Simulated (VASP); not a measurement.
Crystal: NiO.

```
Ni O
1.0
     0.00000    2.09131    2.09131
     2.09131    0.00000    2.09131
     2.09131    2.09131    0.00000
Ni O
1 1
Direct
  0.00000 0.00000 0.00000
  0.50000 0.50000 0.50000
```

Base run:

- Program: VASP 6.6.1
- Functional: LDA
- Potentials or basis: VASP PAW LDA potentials, release 64 (Ni, O)
- Cutoff: 600 eV
- k mesh: 8 × 8 × 8
- Occupations: gaussian, width 0.05 eV
- Spin: collinear spin, ferromagnetic start
- Starting moments: [1.59, 0.35] μB
- Hubbard terms: Ni d U = 1.0 eV

Its results: pressure -14.7 GPa; net moment 1.78 μB per cell; site moments Ni +1.44; O +0.28 μB.

Question: The run is repeated on the same cell with these changes: moments at the start from [1.59, 0.35] to [2.0, 0.0]. What comes out?

Answer: Pressure -19.1 GPa; net moment 1.30 μB per cell; site moments Ni +1.10; O +0.17 μB.

Caveats: the cell stands under tension; a cell with one magnetic atom can't hold antiferromagnetic order, which such compounds often take.

Timing: of two timed runs behind this (LDA+U single point; inputs of 2 atoms), the shorter took 15 s of wall time and the longer 22 s, on one MPI rank of Intel Xeon (Emerald Rapids) or Intel Xeon 8481C. Launch command: `mpirun -np 1 vasp_std > vasp.out`. The hosts were shared with other jobs, which can slow a run.
